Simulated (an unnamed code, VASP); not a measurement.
# CaO: VASP beside the unnamed code

POSCAR

```
CaO
1.0
    0.0000000000      2.3975473881      2.3975473881
    2.3975473881      0.0000000000      2.3975473881
    2.3975473881      2.3975473881      0.0000000000
Ca O
1 1
Direct
    0.0000000000      0.0000000000      0.0000000000
    0.5000000000      0.5000000000      0.5000000000
```

INCAR.step1

```
PREC     = Accurate       # precision mode
ENCUT    = 520            # plane-wave cutoff, eV
EDIFF    = 1E-5           # SCF threshold, eV
ISMEAR   = 0              # smearing method
SIGMA    = 0.01           # smearing width, eV
LREAL    = False          # projectors in reciprocal space
LASPH    = True           # aspherical terms in the spheres
NELM     = 60             # most SCF steps
ALGO     = Normal         # electronic algorithm
ISIF     = 2              # what is computed and relaxed
LWAVE    = True           # write WAVECAR
LCHARG   = False          # write CHGCAR
NBANDS   = 15             # bands
GGA      = PE             # functional
```

File INCAR.step2:

```
PREC     = Accurate       # precision mode
ENCUT    = 520            # plane-wave cutoff, eV
EDIFF    = 1E-6           # SCF threshold, eV
ISMEAR   = 0              # smearing method
SIGMA    = 0.01           # smearing width, eV
LREAL    = False          # projectors in reciprocal space
LASPH    = True           # aspherical terms in the spheres
NELM     = 60             # most SCF steps
ALGO     = Normal         # electronic algorithm
ISIF     = 2              # what is computed and relaxed
LWAVE    = False          # write WAVECAR
LCHARG   = False          # write CHGCAR
GGA      = PE             # functional
LHFCALC  = True           # exact exchange
HFSCREEN = 0.2079         # screening, 1/A
PRECFOCK = Normal       
NBANDS   = 15             # bands
ISTART   = 1
```

Contents of KPOINTS:

```
regular mesh
0
Gamma
  6 6 6
```

Input for the unnamed code:

```yaml
crystal:
  lattice:
    - [0.0, 2.3975473881, 2.3975473881]
    - [2.3975473881, 0.0, 2.3975473881]
    - [2.3975473881, 2.3975473881, 0.0]
  atoms:
    - { symbol: Ca, position: [0.0, 0.0, 0.0] }
    - { symbol: O, position: [0.5, 0.5, 0.5] }
kpoints:
  mp_grid: { grid: [6, 6, 6] }
  band_path:
    path:
      - [0.0, 0.0, 0.0]
      - [0.5, 0.0, 0.5]
      - [0.625, 0.25, 0.625]
      - [0.375, 0.375, 0.75]
      - [0.5, 0.5, 0.5]
      - [0.5, 0.25, 0.75]
    npoints: 1
hamiltonian:
  xc: hse06
scf:
  occupations: { method: fixed }
  n_extra_bands: 4
output:
  forces: true
  stress: true
  eigenvalues: true
  write_density: true
  write_potential: true
  elf: true
  volumetric_format: npy
```

Alike in both runs: task single point; functional HSE06; k mesh 6 × 6 × 6; no spin polarisation.

```csv
,VASP,unnamed code
version,VASP 6.6.1,unnamed code
potentials or method,"VASP PAW PBE potentials, release 64 (Ca_sv, O)","plane waves, PAW"
plane-wave cutoff (eV),520,420
occupations,"gaussian, width 0.01 eV",fixed
valence electrons in the cell,16,16
```

|  | VASP | unnamed code | unnamed code less VASP |
| --- | --- | --- | --- |
| gap on the k mesh at the Fermi level (eV) | 5.29 | 5.31 | +0.018 |
| pressure (GPa) | 1.0 | 0.2 | -0.74 |

The unnamed code's warnings: stress exchange threshold loose, stress scf threshold loose.

Time and hardware:

- unnamed code: 22 s of wall time on 1 thread of an Intel Xeon 6975P-C (Granite Rapids), started by `dft run input.yaml --threads 1 --pin off --max-ram 2304MiB --backend cpu --events-out ev --progress --plain --runs-dir out`.

Each time is that of a single run on a host shared with other jobs, which can slow it. A run may also have computed things that aren't shown. The unnamed code was a development build.
